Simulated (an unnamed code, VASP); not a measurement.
## Two plane-wave programs on AgO3

```
CELL_PARAMETERS angstrom
4.27436 0.00000 0.00000
-2.13718 3.70170 0.00000
0.00000 0.00000 6.74271
ATOMIC_POSITIONS crystal
Ag 0.33333 0.66667 0.25000
Ag 0.66667 0.33333 0.75000
O 0.83277 0.66554 0.25000
O 0.16723 0.83277 0.75000
O 0.33446 0.16723 0.25000
O 0.16723 0.33446 0.75000
O 0.83277 0.16723 0.25000
O 0.66554 0.83277 0.75000
```

Alike in both runs: functional PBE; k mesh 12 × 12 × 6; occupations gaussian, width 0.1 eV; no spin polarisation.

The unnamed code relaxed the structure, and its values are those at the end. VASP's run is a single point on that final structure, the one shown.

|  | VASP | unnamed code |
| --- | --- | --- |
| version | VASP 6.6.1 | unnamed code |
| potentials or method | VASP PAW PBE potentials, release 64 (Ag, O) | scalar-relativistic, plane waves, PAW |
| plane-wave cutoff (eV) | 520 | 420 |
| valence electrons in the cell | 58 | 74 |

The unnamed code gave:

* gap on the k mesh at the Fermi level (eV): none
* pressure (GPa): 0.0

Problem. Which values does VASP return?

Solution. gap on the k mesh at the Fermi level (eV): none; pressure (GPa): -0.2.

A gap of «none» marks a metal or a gap that the smearing closes. The functional is the same, so the differences come from potentials, cutoffs and numerics. VASP's potentials hold 58 valence electrons a cell and the unnamed code's 74, so a difference there can come from the potentials and not from the codes.

How long it took:

- unnamed code: 5.4 min of wall time on 1 thread of an Intel Xeon Platinum 8259CL (Skylake/Cascade Lake), started by `dft run input.yaml --threads 1 --pin off --max-ram 2560MiB --backend cpu --events-out ev --progress --plain --runs-dir out`.

Each run was timed once on a shared host, so it is rough. The unnamed code's time covers its whole relaxation, of 14 steps. The unnamed code was a development build.
